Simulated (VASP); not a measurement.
# SnSe (Pnma) in VASP: single point with PBEsol

Aim: the single point of SnSe with PBEsol.

Everything below comes from runs of VASP 6.6.1. Logs are shortened: lines on timing, memory, paths and dates and some standing lists are left out, and cuts for length are marked.

**The experiment to reproduce.**

“Linear dichroism of the optical properties of SnS and SnSe van der Waals crystals”, 2024, arxiv:2409.17412 reports, for a bulk crystal of SnSe at 20 K: band gap 0.99 eV (indirect).

The results are compared with them further down.

### Step 1. The cell of the first run

It takes space group Pnma (No. 62, orthorhombic). The conventional cell has a = 11.482 Å, b = 4.168 Å, c = 4.386 Å, α = 90.00°, β = 90.00°, γ = 90.00°. Within 3.6 Å of Sn (site symmetry m) lie 6 Se at 2.77 to 3.43 Å and 2 Sn at 3.51 Å. Se (site symmetry m) has 6 Sn at 2.77 to 3.43 Å within 3.6 Å.

### Step 2. Single point, PBEsol

The input, INCAR:

```
SYSTEM = SnSe
  ALGO = Normal
  EDIFF = 1E-6
  ENCUT = 520
  GGA = PS
  ISIF = 2
  ISMEAR = 0
  LASPH = .TRUE.
  LCHARG = .FALSE.
  LREAL = .FALSE.
  LWAVE = .FALSE.
  NBANDS = 50
  NELM = 80
  PREC = Accurate
  SIGMA = 0.02
```

The input, KPOINTS:

```
k-points
0
G
  4 8 8
  0 0 0
```

The input, POSCAR:

```
SnSe
1.0
   11.4816168720      0.0000000000      0.0000000000
    0.0000000000      4.1675106229      0.0000000000
    0.0000000000      0.0000000000      4.3863231554
Sn Se
4 4
Direct
    0.1176252655      0.2500000000      0.0953416092
    0.3823747345      0.7500000000      0.5953416092
    0.6176252655      0.2500000000      0.4046583908
    0.8823747345      0.7500000000      0.9046583908
    0.3569825009      0.2500000000      0.0230334017
    0.1430174991      0.7500000000      0.5230334017
    0.8569825009      0.2500000000      0.4769665983
    0.6430174991      0.7500000000      0.9769665983
```

Potentials or basis: VASP PAW PBE potentials, release 64 (Sn_d, Se).

Started as:

```bash
$ cat potpaw_PBE.64/Sn_d/POTCAR potpaw_PBE.64/Se/POTCAR > POTCAR
$ mpirun -np 1 vasp_std > vasp.out
```

OUTCAR:

```text
SYSTEM = SnSe
   EDIFF = 1E-6
   ENCUT = 520
   GGA = PS
   ISIF = 2
   ISMEAR = 0
   LASPH = .TRUE.
   LREAL = .FALSE.
   NELM = 80
   PREC = Accurate

 ion  position               nearest neighbor table
   1  0.118  0.250  0.095-   5 2.77   6 2.82   6 2.82   6 3.28   6 3.28   4 3.51   4 3.51
   2  0.382  0.750  0.595-   6 2.77   5 2.82   5 2.82   5 3.28   5 3.28   3 3.51   3 3.51
   3  0.618  0.250  0.405-   7 2.77   8 2.82   8 2.82   8 3.28   8 3.28   2 3.51   2 3.51
   4  0.882  0.750  0.905-   8 2.77   7 2.82   7 2.82   7 3.28   7 3.28   1 3.51   1 3.51
   5  0.357  0.250  0.023-   1 2.77   2 2.82   2 2.82   2 3.28   2 3.28
   6  0.143  0.750  0.523-   2 2.77   1 2.82   1 2.82   1 3.28   1 3.28
   7  0.857  0.250  0.477-   3 2.77   4 2.82   4 2.82   4 3.28   4 3.28
   8  0.643  0.750  0.977-   4 2.77   3 2.82   3 2.82   3 3.28   3 3.28

  LATTYP: Found a simple orthorhombic cell.
 ALAT       =     4.1675106229
 B/A-ratio  =     1.0525043731
 C/A-ratio  =     2.7550300193

  Lattice vectors:

 A1 = (   0.0000000000,   4.1675106229,   0.0000000000)
 A2 = (   0.0000000000,   0.0000000000,   4.3863231554)
 A3 = (  11.4816168720,   0.0000000000,   0.0000000000)

Analysis of symmetry for initial positions (statically):
=====================================================================
 Subroutine PRICEL returns:
 Original cell was already a primitive cell.

 Routine SETGRP: Setting up the symmetry group for a
 simple orthorhombic supercell.

 Subroutine GETGRP returns: Found  8 space group operations
 (whereof  2 operations were pure point group operations)
 out of a pool of  8 trial point group operations.

The static configuration has the point symmetry S_2 .
 The point group associated with its full space group is D_2h.

Analysis of symmetry for dynamics (positions and initial velocities):
=====================================================================
 Subroutine PRICEL returns:
 Original cell was already a primitive cell.

 Routine SETGRP: Setting up the symmetry group for a
 simple orthorhombic supercell.

 Subroutine GETGRP returns: Found  8 space group operations
 (whereof  2 operations were pure point group operations)
 out of a pool of  8 trial point group operations.

The dynamic configuration has the point symmetry S_2 .
 The point group associated with its full space group is D_2h.

 Subroutine INISYM returns: Found  8 space group operations
 (whereof  2 operations are pure point group operations),
 and found     1 'primitive' translations

----------------------------------------------------------------------------------------
[... 114 lines left out ...]
   TEBEG  =    0.0;   TEEND  =   0.0 temperature during run
   PSTRESS=    0.0 pullay stress
   NELECT =      80.0000    total number of electrons
   NUPDOWN=      -1.0000    fix difference up-down
   EMIN   =  10.00;   EMAX   =-10.00  energy-range for DOS
   EFERMI =   0.00;   METHOD = LEGACY
   ISMEAR =     0;   SIGMA  =   0.02  broadening in eV -4-tet -1-fermi 0-gaus
   EFERMI_NEDOS =   21; number of points for ismear=-14 and -15
   IALGO  =     38    algorithm
   IMIX   =      4    mixing-type and parameters
     AMIX     =   0.40;   BMIX     =  1.00
     AMIX_MAG =   1.60;   BMIX_MAG =  1.00
  volume/ion in A,a.u.               =      26.24       177.05
  Fermi-wavevector in a.u.,A,eV,Ry     =   1.186984  2.243074 19.169655  1.408930
  Thomas-Fermi vector in A             =   2.323145
   LORBIT       =      0    0 simple, 1 ext, 2 COOP (PROOUT), +10 PAW based schemes
   GGA     = PS    functional components
   LHFCALC =     F    Hartree Fock is set to
   AEXX    =    0.0000 exact exchange contribution
   IVDW    =     0    specifies the selected vdW correction
   LEPSILON=     F    determine dielectric tensor
   LRPA    =     F    only Hartree local field effects (RPA)
 non-spin polarized calculation
 Gauss-broadening in eV      SIGMA  =   0.02
  energy-cutoff  :      520.00
  volume of cell :      209.88
 maximum number of plane-waves:      5684
 NGX is ok and might be reduce to    90

 number of electron      79.9999978 magnetization

 Free energy of the ion-electron system (eV)
  ---------------------------------------------------
  ext. energy  EPLUGINS =         0.00000000
  ---------------------------------------------------
  free energy    TOTEN  =       -35.92763620 eV

  energy without entropy =      -35.92763620  energy(sigma->0) =      -35.92763620

 E-fermi :   5.6735     XC(G=0):  -9.9662

 val. band max:        5.5105417190   @ k =   0.0000   0.0000   0.3750
 cond. band min:       6.0179082528   @ k =   0.0000   0.0000   0.0000
 fundamental gap:      0.5073665338
 Fermi energy:         5.6735421769

 k-point     1 :       0.0000    0.0000    0.0000
  band No.  band energies     occupation
      1     -15.7605      2.00000
      2     -15.7464      2.00000
      3     -15.7449      2.00000
      4     -15.7412      2.00000
      5     -15.7402      2.00000
      6     -15.7366      2.00000
[... 1261 lines left out ...]
     49       9.6268      0.00000
     50       9.6268      0.00000

 [... further k-points ...]

------------------------ aborting loop because EDIFF is reached ----------------------------------------

  FORCE on cell =-STRESS in cart. coord.  units (eV):
  Direction    XX          YY          ZZ          XY          YZ          ZX
  --------------------------------------------------------------------------------------
  -------------------------------------------------------------------------------------
  Total       -0.9042527     -0.9194680     -0.9421602      0.0000000      0.0000000      0.0000000
  in kB       -6.9027157     -7.0188636     -7.1920875      0.0000000      0.0000000      0.0000000
  external PRESSURE =      -7.0378889 kB  Pullay stress =       0.0000000 kB

 VOLUME and BASIS-vectors are now :
 -----------------------------------------------------------------------------
  energy-cutoff  :      520.00
  volume of cell :      209.88
      direct lattice vectors                 reciprocal lattice vectors
    11.481616872  0.000000000  0.000000000     0.087095747  0.000000000  0.000000000
     0.000000000  4.167510623  0.000000000     0.000000000  0.239951398  0.000000000
     0.000000000  0.000000000  4.386323155     0.000000000  0.000000000  0.227981379

 POSITION                                       TOTAL-FORCE (eV/Angst)
 -----------------------------------------------------------------------------------
      1.35053      1.04188      0.41820         0.049650     -0.000000      0.034331
      4.39028      3.12563      2.61136        -0.049650      0.000000      0.034331
      7.09134      1.04188      1.77496         0.049650     -0.000000     -0.034331
     10.13109      3.12563      3.96812        -0.049650     -0.000000     -0.034331
      4.09874      1.04188      0.10103        -0.018151      0.000000     -0.027675
      1.64207      3.12563      2.29419         0.018151     -0.000000     -0.027675
      9.83954      1.04188      2.09213        -0.018151     -0.000000      0.027675
      7.38288      3.12563      4.28529         0.018151     -0.000000      0.027675
 -----------------------------------------------------------------------------------
    total drift:                               -0.000000      0.000000      0.000000

  FREE ENERGIE OF THE ION-ELECTRON SYSTEM (eV)
  ---------------------------------------------------
  free  energy   TOTEN  =       -35.9276362042 eV

  energy  without entropy=      -35.9276362042  energy(sigma->0) =      -35.92763620
```

Wall time 15 min (1 thread of Oxide Virtual Turin-like, shared host); peak memory 0.68 GiB.

Results:

| Quantity | Value |
| --- | --- |
| Free energy | -35.9276 eV |
| Pressure | -0.7 GPa |
| Largest force | 0.060 eV/Å |
| Band gap on the k mesh | 0.51 eV (least direct gap 0.77 eV) |

Forces in eV/Å, atoms in the order of the input:
```
Sn   0.050  0.000  0.034
Sn  -0.050  0.000  0.034
Sn   0.050  0.000 -0.034
Sn  -0.050  0.000 -0.034
Se  -0.018  0.000 -0.028
Se   0.018  0.000 -0.028
Se  -0.018  0.000  0.028
Se   0.018  0.000  0.028
```

Levels at points of the mesh, in eV from the valence-band top:
| k point | band 37 | band 38 | band 39 | band 40 | band 41 | band 42 | band 43 | band 44 |
| --- | --- | --- | --- | --- | --- | --- | --- | --- |
| (0.00, 0.00, 0.00) | -1.61 | -1.30 | -0.73 | -0.58 | 0.51 | 2.90 | 3.05 | 3.06 |
| (0.50, 0.00, 0.00) | -1.91 | -1.91 | -0.59 | -0.59 | 2.52 | 2.52 | 2.70 | 2.70 |
| (0.00, 0.50, 0.00) | -1.01 | -1.01 | -0.68 | -0.68 | 0.88 | 0.88 | 1.34 | 1.34 |
| (0.50, 0.50, 0.00) | -0.95 | -0.95 | -0.95 | -0.95 | 1.36 | 1.36 | 1.36 | 1.36 |
| (0.00, 0.00, 0.50) | -0.82 | -0.82 | -0.28 | -0.28 | 1.17 | 1.17 | 1.42 | 1.42 |
| (0.50, 0.00, 0.50) | -0.47 | -0.47 | -0.24 | -0.24 | 1.10 | 1.10 | 1.48 | 1.48 |
| (0.00, 0.50, 0.50) | -2.38 | -2.38 | -1.52 | -1.52 | 2.56 | 2.56 | 2.99 | 2.99 |
| (0.50, 0.50, 0.50) | -1.60 | -1.60 | -1.60 | -1.60 | 2.35 | 2.35 | 2.35 | 2.35 |

Caveat: semilocal functionals underestimate gaps, and a narrow one can read as zero; the PAW data sets were made with another functional, which shifts forces and pressure a little; spin-orbit coupling is left out, which moves the levels of the heavy elements.

### Step 3. Comparison with measurements

Step 2. Measured gap of SnSe: 0.99 eV (indirect; 20 K; “Linear dichroism of the optical properties of SnS and SnSe van der Waals crystals”, 2024, arxiv:2409.17412). This calculation gives 0.51 eV (-0.48 eV). 2 values of this kind are on record (0.89 to 0.99 eV); this one was drawn at random. Spin-orbit coupling on Se, Sn is left out. The value is that of PBEsol on a finite k mesh, which can miss the band edges, without temperature or zero-point motion. Semilocal functionals fall short of measured gaps as a rule.
